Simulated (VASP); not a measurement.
# AlAs: single point with PBEsol

Crystal: AlAs.

```
CELL_PARAMETERS angstrom
0.00000 2.88591 2.88591
2.88591 0.00000 2.88591
2.88591 2.88591 0.00000
ATOMIC_POSITIONS crystal
As 0.75000 0.75000 0.75000
Al 0.00000 0.00000 0.00000
```

This cell differs from its parent crystal: volume scaled by 1.06.

```
Program             : VASP 6.6.1
Task                : single point
Functional          : PBEsol
Potentials or basis : VASP PAW PBE potentials, release 64 (As, Al)
Cutoff              : 500 eV
k mesh              : 8 × 8 × 8
Occupations         : fermi-dirac, width 0.05 eV
Spin                : no spin polarisation
```

| Property | Result |
| --- | --- |
| Pressure | -3.1 GPa |
| Band gap on the k mesh | 1.41 eV, indirect (least direct gap 1.53 eV) |

Levels at points of the mesh, in eV from the valence-band top:
| k point | band 2 | band 3 | band 4 | band 5 | band 6 | band 7 |
| --- | --- | --- | --- | --- | --- | --- |
| (0.00, 0.00, 0.00) | 0.00 | 0.00 | 0.00 | 1.53 | 4.16 | 4.16 |
| (0.50, 0.00, 0.00) | -5.35 | -0.79 | -0.79 | 1.87 | 4.59 | 4.59 |
| (0.50, 0.50, 0.00) | -5.25 | -2.06 | -2.06 | 1.41 | 2.21 | 9.84 |

It took 17 s on 1 thread of Intel Xeon 6975P-C (shared host), peak memory 0.17 GiB.

Caveat: the PAW data sets were made with another functional, which shifts forces and pressure a little. A k mesh can miss the band edges.
